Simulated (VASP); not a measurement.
Here is a VASP 6.6.1 calculation.

INCAR

```
SYSTEM = AlCo
PREC     = Accurate       ! precision mode
ENCUT    = 520            ! plane-wave cutoff, eV
EDIFF    = 1E-6           ! SCF threshold, eV
ISMEAR   = 0              ! smearing method
SIGMA    = 0.1            ! smearing width, eV
LREAL    = .False.        ! projectors in reciprocal space
LASPH    = .True.         ! aspherical terms in the spheres
NELM     = 100            ! most SCF steps
ALGO     = Fast           ! electronic algorithm
ISIF     = 2              ! what is computed and relaxed
LWAVE    = .False.        ! write WAVECAR
LCHARG   = .False.        ! write CHGCAR
LDIPOL   = .True.       
IDIPOL   = 3            
DIPOL    = 0.5 0.5 0.500
GGA      = CA             ! functional
NBANDS   = 48             ! bands
```

KPOINTS

```
regular mesh
0
Gamma
  12 9 1
  0 0 0
```

File POSCAR:

```
AlCo
1.0
    2.7937192601      0.0000000000      0.0000000000
    0.0000000000      3.9509156671      0.0000000000
    0.0000000000      0.0000000000     24.8772891678
Al Co
6 6
Direct
    0.0000000000      0.5000000000      0.2969125505
    0.0000000000      0.0000000000      0.3807925413
    0.0000000000      0.5000000000      0.4599367925
    0.0000000000      0.0000000000      0.5400631970
    0.0000000000      0.5000000000      0.6192074967
    0.0000000000      0.0000000000      0.7030874103
    0.5000000000      0.0000000000      0.3051714720
    0.5000000000      0.5000000000      0.3814152953
    0.5000000000      0.0000000000      0.4605746989
    0.5000000000      0.5000000000      0.5394252911
    0.5000000000      0.0000000000      0.6185846715
    0.5000000000      0.5000000000      0.6948285830
```

Potentials or basis: VASP PAW LDA potentials, release 64 (Al, Co).

The run is started by

```console
$ cat potpaw_LDA.64/Al/POTCAR potpaw_LDA.64/Co/POTCAR > POTCAR
$ mpirun -np 1 vasp_std > vasp.out
```

What does it give for the largest force?

0.028 eV/Å.

What does it give for the band gap on the k mesh?

Zero (bands 36 and 37 overlap by 1.19 eV).

Forces on the atoms (eV/Å):
```
Al   0.000  0.000  0.002
Al   0.000  0.000  0.013
Al   0.000  0.000  0.007
Al   0.000  0.000 -0.007
Al   0.000  0.000 -0.013
Al   0.000  0.000 -0.002
Co   0.000  0.000 -0.028
Co   0.000  0.000 -0.014
Co   0.000  0.000 -0.002
Co   0.000  0.000  0.002
Co   0.000  0.000  0.014
Co   0.000  0.000  0.028
```

Caveat: the run has no spin polarisation. Spin polarisation is off, so any magnetic state and its effect on volume and gap are missing.

The LDA single point behind this (12 atoms in its input) took 14 min of wall time on one MPI rank of AMD EPYC 7R43 (Zen 3). The host was shared, so the time is rough.
